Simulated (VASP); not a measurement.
Set up this calculation in VASP 6.6.1, as the native input.

- Task: single point
- Functional: PBE
- Potentials or basis: VASP PAW PBE potentials, release 64 (Ni, Si)
- Cutoff: 520 eV
- k mesh: 9 × 7 × 1
- Occupations: gaussian, width 0.1 eV
- Spin: no spin polarisation
- Dipole correction: yes
- Further INCAR settings: LREAL = Auto; ALGO = Fast; EDIFF = 1e-06; NBANDS = 114

The structure of SiNi2 lies in POSCAR:

```
SiNi2
1.0
    3.7306708084      0.0000000000      0.0000000000
    0.0000000000      5.0212855182      0.0000000000
    0.0000000000      0.0000000000     28.2977365339
Ni Si
16 8
Direct
    0.7500000000      0.8306369562      0.2650388660
    0.2500000000      0.5405812162      0.3009283527
    0.2500000000      0.0405812162      0.3239944299
    0.7500000000      0.3306369562      0.3598839166
    0.2500000000      0.6693630438      0.3900646051
    0.7500000000      0.9594187838      0.4259540918
    0.7500000000      0.4594187838      0.4490201690
    0.2500000000      0.1693630438      0.4849096557
    0.7500000000      0.8306369562      0.5150903443
    0.2500000000      0.5405812162      0.5509798310
    0.2500000000      0.0405812162      0.5740459082
    0.7500000000      0.3306369562      0.6099353949
    0.2500000000      0.6693630438      0.6401160834
    0.7500000000      0.9594187838      0.6760055701
    0.7500000000      0.4594187838      0.6990716473
    0.2500000000      0.1693630438      0.7349611340
    0.7500000000      0.2869929313      0.2786124084
    0.7500000000      0.7869929313      0.3463103742
    0.2500000000      0.2130070687      0.4036381475
    0.2500000000      0.7130070687      0.4713361133
    0.7500000000      0.2869929313      0.5286638867
    0.7500000000      0.7869929313      0.5963618525
    0.2500000000      0.2130070687      0.6536896258
    0.2500000000      0.7130070687      0.7213875916
```

The input as run:

INCAR

```
PREC = Accurate
ENCUT = 520
EDIFF = 1E-6
ISMEAR = 0
SIGMA = 0.1
LREAL = Auto
LASPH = True
NELM = 60
ALGO = Fast
ISIF = 2
LWAVE = False
LCHARG = False
LDIPOL = True
IDIPOL = 3
DIPOL = 0.5 0.5 0.500
GGA = PE
NBANDS = 114
```

KPOINTS

```
Automatic mesh
0
Gamma
  9 7 1
```

Potentials or basis: VASP PAW PBE potentials, release 64 (Ni, Si).

The run is started by

```bash
$ cat potpaw_PBE.64/Ni/POTCAR potpaw_PBE.64/Si/POTCAR > POTCAR
$ mpirun -np 1 vasp_std > vasp.out
```

It gave:

```yaml
Largest_force: 1.006 eV/Å
Band_gap_on_the_k_mesh: zero (bands 96 and 97 overlap by 1.13 eV)
```

Wall time 52 min on 1 thread of Oxide Virtual Turin-like Processor, on a shared host, peak memory 0.94 GiB.
